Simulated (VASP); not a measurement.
Write the native input for VASP 6.6.1 that does the following.

- Task: single point
- Functional: PBE
- Potentials or basis: VASP PAW PBE potentials, release 64 (Pb_d, Ag, Br)
- Cutoff: 400 eV
- k mesh: 5 × 5 × 5
- Occupations: methfessel-paxton, width 0.0155 eV
- Spin: no spin polarisation
- Dipole correction: no
- k mesh for the DOS: 8 × 8 × 8
- Occupations for the DOS: tetrahedron
- Further INCAR settings: ALGO = Normal; EDIFF = 1e-06

AgPbBr3:

```
CELL_PARAMETERS angstrom
5.30884 0.00000 0.00000
0.00000 5.30884 0.00000
0.00000 0.00000 5.30884
ATOMIC_POSITIONS crystal
Pb 0.50000 0.50000 0.50000
Ag 0.00000 0.00000 0.00000
Br 0.00000 0.50000 0.50000
Br 0.50000 0.00000 0.50000
Br 0.50000 0.50000 0.00000
```

The input as run:

POSCAR

```
AgPbBr3
1.0
    5.3088420000      0.0000000000      0.0000000000
    0.0000000000      5.3088420000      0.0000000000
    0.0000000000      0.0000000000      5.3088420000
Pb Ag Br
1 1 3
Direct
    0.5000000000      0.5000000000      0.5000000000
    0.0000000000      0.0000000000      0.0000000000
    0.0000000000      0.5000000000      0.5000000000
    0.5000000000      0.0000000000      0.5000000000
    0.5000000000      0.5000000000      0.0000000000
```

INCAR.step1

```
ALGO = Normal
EDIFF = 1E-6
ENCUT = 400
GGA = PE
GGA_COMPAT = F
ISIF = 2
ISMEAR = 1
LASPH = T
LCHARG = T
LMAXMIX = 4
LORBIT = 11
LREAL = F
LWAVE = F
NBANDS = 31
NEDOS = 2001
NELM = 120
PREC = Accurate
SIGMA = 0.0155
```

KPOINTS.step1

```
k-points
0
Gamma
  5 5 5
```

INCAR.step2

```
ALGO = Normal
EDIFF = 1E-6
ENCUT = 400
GGA = PE
GGA_COMPAT = F
ICHARG = 11
ISIF = 2
ISMEAR = -5
LASPH = T
LCHARG = F
LMAXMIX = 4
LORBIT = 10
LREAL = F
LWAVE = F
NEDOS = 2001
NELM = 120
PREC = Accurate
SIGMA = 0.0155
```

KPOINTS.step2

```
k-points
0
Gamma
  8 8 8
```

Potentials or basis: VASP PAW PBE potentials, release 64 (Pb_d, Ag, Br).

Run with:

```sh
$ cat potpaw_PBE.64/Pb_d/POTCAR potpaw_PBE.64/Ag/POTCAR potpaw_PBE.64/Br/POTCAR > POTCAR
$ cp INCAR.step1 INCAR
$ cp KPOINTS.step1 KPOINTS
$ mpirun -np 1 vasp_std > vasp.out
$ cp INCAR.step2 INCAR
$ cp KPOINTS.step2 KPOINTS
$ mpirun -np 1 vasp_std > vasp.out
```

It gave:

```json
{"Valence electrons inside the program's atomic spheres": "Pb 12.07; Ag 9.61; Br 4.91"}
```

Wall time 110 s on 1 thread of Intel(R) Xeon(R) Processor (Emerald Rapids), with other jobs on the host, peak memory 0.26 GiB.
